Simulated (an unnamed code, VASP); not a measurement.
**BiAs: VASP beside the unnamed code**

INCAR

```
PREC = Accurate
ENCUT = 600
EDIFF = 1E-6
ISMEAR = 0
SIGMA = 0.02
LREAL = False
LASPH = True
NELM = 60
ALGO = Normal
ISIF = 3
LWAVE = False
LCHARG = False
GGA = PE
IVDW = 12
IBRION = 2
NSW = 100
EDIFFG = -0.01
```

File KPOINTS:

```
regular mesh
0
Gamma
  12 12 4
```

The input POSCAR:

```
BiAs
1.0
    4.0841433078      0.0000000000      0.0000000000
   -2.0420716539      3.5369718573      0.0000000000
    0.0000000000      0.0000000000      8.6269066219
Bi As
2 2
Direct
    0.0000000000      0.0000000000      0.7120518624
    0.0000000000      0.0000000000      0.2879481376
    0.3333333333      0.6666666667      0.8849066638
    0.6666666667      0.3333333333      0.1150933362
```

Input for the unnamed code:

```yaml
crystal:
  lattice:
    - [4.0841433078, 0.0, 0.0]
    - [-2.0420716539, 3.5369718573, 0.0]
    - [0.0, 0.0, 8.6269066219]
  atoms:
    - { symbol: Bi, position: [0.0, 0.0, 0.7120518624] }
    - { symbol: Bi, position: [0.0, 0.0, 0.2879481376] }
    - { symbol: As, position: [0.3333333333, 0.6666666667, 0.8849066638] }
    - { symbol: As, position: [0.6666666667, 0.3333333333, 0.1150933362] }
basis:
  ecutwfc: 420
kpoints:
  mp_grid: { grid: [12, 12, 4] }
hamiltonian:
  xc: pbe
  dispersion: d3bj
scf:
  occupations: { method: gaussian, width: 0.02 }
output:
  forces: true
  stress: true
  eigenvalues: true
  write_density: true
  write_potential: true
  elf: true
  volumetric_format: npy
relax:
  adjacent_minimum: "off"
  f_tol: 0.01
  max_steps: 80
  cell: { stress_tol: 0.05 }
```

Alike in both runs: task relaxation of cell and atoms; functional PBE; dispersion D3(BJ); k mesh 12 × 12 × 4; occupations gaussian, width 0.02 eV; no spin polarisation.

|  | VASP | unnamed code |
| --- | --- | --- |
| version | VASP 6.6.1 | unnamed code |
| potentials or method | VASP PAW PBE potentials, release 64 (Bi_d, As) | scalar-relativistic, plane waves, PAW |
| plane-wave cutoff (eV) | 600 | 420 |
| valence electrons in the cell | 40 | 60 |

The unnamed code gave:

```
gap on the k mesh at the Fermi level, each at its own relaxed structure (eV)  : none
relaxed volume (Å³/atom)                                                      : 30.70
relaxed length of the cell vector where the two differ most in proportion (Å) : 8.630
```

Problem. Estimate VASP's values.

Solution. gap on the k mesh at the Fermi level, each at its own relaxed structure (eV): none; relaxed volume (Å³/atom): 30.64; relaxed length of the cell vector where the two differ most in proportion (Å): 8.605.

A gap of «none» marks a metal or a gap that the smearing closes. VASP's potentials hold 40 valence electrons a cell and the unnamed code's 60, so a difference there can come from the potentials and not from the codes.

Spin-orbit coupling is off throughout.

How long it took:

- unnamed code: 116 s of wall time on 1 thread of an Intel Xeon at 2.7 GHz, started by `dft run input.yaml --threads 1 --pin off --max-ram 2560MiB --backend cpu --events-out ev --progress --plain --runs-dir out`.

Each time is that of a single run on a host shared with other jobs, which can slow it. The unnamed code's time covers its whole relaxation, of 7 steps. The unnamed code was a development build.
